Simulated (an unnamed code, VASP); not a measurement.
# One calculation of TiO2, two programs

Contents of INCAR:

```
SYSTEM = TiO2
ALGO = Normal
EDIFF = 1E-6
ENCUT = 600
GGA = PE
GGA_COMPAT = .FALSE.
ISIF = 2
ISMEAR = 0
LASPH = .TRUE.
LCHARG = .FALSE.
LDAU = .TRUE.
LDAUJ = 0 0
LDAUL = 2 -1
LDAUPRINT = 1
LDAUTYPE = 2
LDAUU = 4 0
LMAXMIX = 4
LREAL = .FALSE.
LWAVE = .FALSE.
NBANDS = 33
NELM = 200
PREC = Accurate
SIGMA = 0.05
```

Contents of KPOINTS:

```
k-points
0
G
  8 8 8
  0 0 0
```

The input POSCAR:

```
TiO2
1.0
   -1.8308501506      1.8308501506      5.3142256471
    1.8308501506     -1.8308501506      5.3142256471
    1.8308501506      1.8308501506     -5.3142256471
Ti O
2 4
Direct
    0.0000000000      0.0000000000      0.0000000000
    0.7500000000      0.2500000000      0.5000000000
    0.2001545068      0.2001545068      0.0000000000
    0.9501545068      0.4501545068      0.5000000000
    0.5498454932      0.0498454932      0.5000000000
    0.7998454932      0.7998454932      0.0000000000
```

Input for the unnamed code:

```yaml
crystal:
  lattice:
    - [-1.8308501506, 1.8308501506, 5.3142256471]
    - [1.8308501506, -1.8308501506, 5.3142256471]
    - [1.8308501506, 1.8308501506, -5.3142256471]
  atoms:
    - { symbol: Ti, position: [0.0, 0.0, 0.0] }
    - { symbol: Ti, position: [0.75, 0.25, 0.5] }
    - { symbol: O, position: [0.2001545068, 0.2001545068, 0.0] }
    - { symbol: O, position: [0.9501545068, 0.4501545068, 0.5] }
    - { symbol: O, position: [0.5498454932, 0.0498454932, 0.5] }
    - { symbol: O, position: [0.7998454932, 0.7998454932, 0.0] }
basis:
  ecutwfc: 520.0
kpoints:
  mp_grid: { grid: [8, 8, 8] }
hamiltonian:
  xc: pbe
  hubbard: { sites: [{ species: Ti, l: d, u_eff: 4.0 }] }
scf:
  occupations: { method: gaussian, width: 0.05 }
output:
  forces: true
  stress: true
  eigenvalues: true
```

Alike in both runs: task single point; functional PBE; k mesh 8 × 8 × 8; occupations gaussian, width 0.05 eV; no spin polarisation; Hubbard terms Ti d U = 4.0 eV.

```csv
,VASP,unnamed code
version,VASP 6.6.1,unnamed code
potentials or method,"VASP PAW PBE potentials, release 64 (Ti_sv, O)","scalar-relativistic, plane waves, PAW"
plane-wave cutoff (eV),600,520
valence electrons in the cell,48,48
```

VASP gave:

- gap on the k mesh at the Fermi level (eV): 2.94
- least direct gap on the mesh (eV): 3.26
- pressure (GPa): 7.3
- traceless stress, the component that is largest in VASP (GPa): -12.82
- rms of the force components (eV/Å): 0.199

What did the unnamed code give for the same quantities?

gap on the k mesh at the Fermi level (eV): 2.85; least direct gap on the mesh (eV): 3.18; pressure (GPa): 3.1; traceless stress, the component that is largest in VASP (GPa): -10.77; rms of the force components (eV/Å): 0.203.

The programs project onto different local orbitals, so the same U acts differently, and such runs can settle in different states. Atom by atom the forces differ by 0.004 eV/Å (rms over components).

How long it took:

- unnamed code: 21 s of wall time on 2 threads of an Intel Xeon at 2.5 GHz (Skylake/Cascade Lake), started by `dft run input.yaml --threads 2 --pin off --max-ram 4096MiB --backend cpu --events-out ev --progress --plain --runs-dir out`.

Each run was timed once on a shared host, so it is rough. A run may also have computed things that aren't shown. The unnamed code was a development build. These times show the scale of the cost.
